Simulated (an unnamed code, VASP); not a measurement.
**Two plane-wave programs on SnO2**

```
Sn O
1.0
     3.26492    0.00000    0.00000
    -1.63246    2.82750    0.00000
     0.00000    0.00000   10.50930
Sn O
2 4
Direct
  0.93502 0.00000 0.50000
  0.06498 0.00000 0.00000
  0.60087 0.33333 0.40185
  0.73247 0.33333 0.09815
  0.26753 0.66667 0.59815
  0.39913 0.66667 0.90185
```

Change from the starting cell: mode 1 frozen in at -0.211 Å, equal normal strain along x, y and z +0.0167.

Alike in both runs: task single point; functional PBE; dispersion D3(BJ); k mesh 12 × 12 × 4; occupations gaussian, width 0.05 eV; no spin polarisation.

```csv
,VASP,unnamed code
version,VASP 6.6.1,unnamed code
potentials or method,"VASP PAW PBE potentials, release 64 (Sn_d, O)","scalar-relativistic, plane waves, PAW"
plane-wave cutoff (eV),520,520
valence electrons in the cell,52,52
```

|  | VASP | unnamed code | unnamed code less VASP |
| --- | --- | --- | --- |
| gap on the k mesh at the Fermi level (eV) | 1.79 | 1.81 | +0.023 |
| least direct gap on the mesh (eV) | 2.09 | 2.11 | +0.016 |
| pressure (GPa) | -5.6 | -6.0 | -0.48 |
| traceless stress, the component that is largest in VASP (GPa) | 1.97 | 2.27 | +0.297 |
| rms of the force components (eV/Å) | 0.208 | 0.232 | +0.0240 |

Atom by atom the forces differ by 0.024 eV/Å (rms over components).

How long it took:

- unnamed code: 43 s of wall time on 2 threads of an Arm Neoverse N1, started by `dft run input.yaml --threads 2 --pin off --max-ram 4096MiB --backend cpu --events-out ev --progress --plain --runs-dir out`.

Each time is that of a single run on a shared host, so it is rough. A time includes anything else that the run computed. The unnamed code was a development build.
